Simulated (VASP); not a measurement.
# ThF3 (Fm-3m) in VASP: further runs, part 2 of 2

VASP 6.6.1.

## 3. Single point, PBEsol (12.18 Å³/atom)

This run uses another cell than the first one, of 12.18 Å³/atom.

Contents of INCAR:

```
SYSTEM = ThF3
PREC = Accurate
ENCUT = 520
EDIFF = 1E-6
ISMEAR = 0
SIGMA = 0.05
LREAL = .FALSE.
LASPH = .TRUE.
NELM = 100
ALGO = Fast
ISIF = 2
LWAVE = .FALSE.
LCHARG = .FALSE.
GGA = PS
NBANDS = 24
```

Contents of KPOINTS:

```
Automatic mesh
0
G
  10 10 10
  0 0 0
```

Contents of POSCAR:

```
ThF3
1.0
    0.0000000000      2.8990686126      2.8990686126
    2.8990686126      0.0000000000      2.8990686126
    2.8990686126      2.8990686126      0.0000000000
Th F
1 3
Direct
    0.0000000000      0.0000000000      0.0000000000
    0.5000000000      0.5000000000      0.5000000000
    0.2500000000      0.2500000000      0.2500000000
    0.7500000000      0.7500000000      0.7500000000
```

Potentials or basis: VASP PAW PBE potentials, release 64 (Th, F).

Run with:

```console
$ cat potpaw_PBE.64/Th/POTCAR potpaw_PBE.64/F/POTCAR > POTCAR
$ mpirun -np 1 vasp_std > vasp.out
```

OUTCAR:

```text
SYSTEM = ThF3
   PREC = Accurate
   ENCUT = 520
   EDIFF = 1E-6
   ISMEAR = 0
   LREAL = .FALSE.
   LASPH = .TRUE.
   NELM = 100
   ISIF = 2
   GGA = PS

 ion  position               nearest neighbor table
   1  0.000  0.000  0.000-   4 2.51   4 2.51   4 2.51   3 2.51   3 2.51   3 2.51   4 2.51   3 2.51

   2  0.500  0.500  0.500-
   3  0.250  0.250  0.250-   1 2.51   1 2.51   1 2.51   1 2.51
   4  0.750  0.750  0.750-   1 2.51   1 2.51   1 2.51   1 2.51

  LATTYP: Found a face centered cubic cell.
 ALAT       =     5.7981372252

  Lattice vectors:

 A1 = (   0.0000000000,   2.8990686126,   2.8990686126)
 A2 = (   2.8990686126,   0.0000000000,   2.8990686126)
 A3 = (   2.8990686126,   2.8990686126,   0.0000000000)

Analysis of symmetry for initial positions (statically):
=====================================================================
 Subroutine PRICEL returns:
 Original cell was already a primitive cell.

 Routine SETGRP: Setting up the symmetry group for a
 face centered cubic supercell.

 Subroutine GETGRP returns: Found 48 space group operations
 (whereof 48 operations were pure point group operations)
 out of a pool of 48 trial point group operations.

[... 168 lines left out ...]

 val. band max:       10.3949591504   @ k =  -0.2000   0.1000   0.0000
 cond. band min:      10.4215876730   @ k =  -0.3000   0.5000   0.2000
 fundamental gap:      0.0266285226
 Fermi energy:        10.4175392380

 k-point     1 :       0.0000    0.0000    0.0000
  band No.  band energies     occupation
      1     -31.4235      2.00000
      2     -18.4320      2.00000
      3     -17.9232      2.00000
      4     -15.9431      2.00000
      5      -9.3644      2.00000
      6      -9.3644      2.00000
[... 637 lines left out ...]
     23      11.3160      0.00000
     24      11.5171      0.00000

 [... further k-points ...]

------------------------ aborting loop because EDIFF is reached ----------------------------------------

  FORCE on cell =-STRESS in cart. coord.  units (eV):
  Direction    XX          YY          ZZ          XY          YZ          ZX
  --------------------------------------------------------------------------------------
  -------------------------------------------------------------------------------------
  Total       -0.0556245     -0.0556245     -0.0556245      0.0000000     -0.0000000      0.0000000
  in kB       -1.8288210     -1.8288210     -1.8288210      0.0000000     -0.0000000      0.0000000
  external PRESSURE =      -1.8288210 kB  Pullay stress =       0.0000000 kB

 VOLUME and BASIS-vectors are now :
 -----------------------------------------------------------------------------
  energy-cutoff  :      520.00
  volume of cell :       48.73
      direct lattice vectors                 reciprocal lattice vectors
     0.000000000  2.899068613  2.899068613    -0.172469185  0.172469185  0.172469185
     2.899068613  0.000000000  2.899068613     0.172469185 -0.172469185  0.172469185
     2.899068613  2.899068613  0.000000000     0.172469185  0.172469185 -0.172469185

 POSITION                                       TOTAL-FORCE (eV/Angst)
 -----------------------------------------------------------------------------------
      0.00000      0.00000      0.00000        -0.000000     -0.000000     -0.000000
      2.89907      2.89907      2.89907        -0.000000     -0.000000     -0.000000
      1.44953      1.44953      1.44953        -0.000000     -0.000000      0.000000
      4.34860      4.34860      4.34860         0.000000      0.000000     -0.000000
 -----------------------------------------------------------------------------------
    total drift:                                0.000000     -0.000000      0.000000

  FREE ENERGIE OF THE ION-ELECTRON SYSTEM (eV)
  ---------------------------------------------------
  free  energy   TOTEN  =       -27.4337802966 eV

  energy  without entropy=      -27.4283324735  energy(sigma->0) =      -27.43105639
```

stdout:

```text
POSCAR found type information on POSCAR ThF
 POSCAR found :  2 types and       4 ions
 scaLAPACK will be used
 -----------------------------------------------------------------------------
|                                                                             |
|                                                                             |
|     You enforced a specific xc type in the INCAR file but a different       |
|     I HOPE YOU KNOW WHAT YOU ARE DOING!                                     |
|                                                                             |
 -----------------------------------------------------------------------------

 LDA part: xc-table for (Slater+PW92), standard interpolation
 POSCAR, INCAR and KPOINTS ok, starting setup
 FFT: planning ... GRIDC
 FFT: planning ... GRID_SOFT
 FFT: planning ... GRID
 WAVECAR not read
 entering main loop
WARNING in EDDRMM: call to ZHEGV failed, returncode =   8  4     15
WARNING in EDDRMM: call to ZHEGV failed, returncode =   8  4     16
WARNING in EDDRMM: call to ZHEGV failed, returncode =   6  3     17
```

Run time: 88 s. Hardware: 1 thread of Intel Xeon 6975P-C (Granite Rapids), shared host; peak memory 0.21 GiB.

What came out:

* Free energy: -27.4338 eV
* Pressure: -0.2 GPa
* Band gap on the k mesh: zero (an odd number of electrons rules out a gap without spin polarisation)

Caveat: the PAW data sets were made with another functional, which shifts forces and pressure a little; spin-orbit coupling is left out, which moves the levels of the heavy elements; an odd number of electrons without spin polarisation forces a metal; a magnetic or distorted state may lie lower.

The gap in the log of VASP goes by the Fermi energy; the results here count the filled bands.